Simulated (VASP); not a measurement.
Here is a VASP 6.6.1 calculation.

INCAR

```
SYSTEM = GdAgO2
PREC = Accurate
ENCUT = 520
EDIFF = 1E-6
ISMEAR = 0
SIGMA = 0.05
LREAL = .False.
LASPH = .True.
NELM = 150
ALGO = Normal
ISIF = 2
LWAVE = .False.
LCHARG = .False.
ISPIN = 2
MAGMOM = 0 7.51 -0.01 -0.01
LORBIT = 11
LMAXMIX = 6
LDAU = .True.
LDAUTYPE = 2
LDAUL = -1 3 -1
LDAUU = 0 3 0
LDAUJ = 0 0 0
LDAUPRINT = 1
GGA = PE
NBANDS = 32
```

The input KPOINTS:

```
regular mesh
0
Gamma
  7 7 7
  0 0 0
```

POSCAR

```
GdAgO2
1.0
    1.6984692100      0.9806116600      6.1660913600
   -1.6984692100      0.9806116600      6.1660913600
    0.0000000000     -1.9612233100      6.1660913600
Ag Gd O
1 1 2
Direct
    0.5000000000      0.5000000000      0.5000000000
    0.0000000000      0.0000000000      0.0000000000
    0.2667000000      0.2667000000      0.2667000000
    0.7333000000      0.7333000000      0.7333000000
```

Potentials or basis: VASP PAW PBE potentials, release 64 (Ag, Gd, O).

Command:

```bash
$ cat potpaw_PBE.64/Ag/POTCAR potpaw_PBE.64/Gd/POTCAR potpaw_PBE.64/O/POTCAR > POTCAR
$ mpirun -np 1 vasp_std > vasp.out
```

**Question.** What does it give for the site moments?

**Answer.** Ag +0.00; Gd +6.81; O -0.01 μB.

**Question.** Estimate the net moment.

**Answer.** 7.00 μB per cell.

**Question.** Estimate the pressure.

**Answer.** 1.8 GPa.

Eigenvalues of the final occupation matrices:
```csv
site,spin,trace,eigenvalues
site 2 f,1,6.95,0.99 0.99 0.99 0.99 0.99 0.99 1.00
site 2 f,2,0.09,0.00 0.01 0.01 0.01 0.02 0.02 0.03
```

Caveat: the stress differs along the axes, from -7 to 6 GPa; spin-orbit coupling is left out, which moves the levels of the heavy elements; a cell with one magnetic atom can't hold antiferromagnetic order, which such compounds often take. The state reached can hang on the start; a lower one may exist.

Timing: the PBE+U single point behind this (4 atoms in its input) took 25 min (wall time) on one MPI rank of virtual AMD Turin. The host was shared with other jobs.
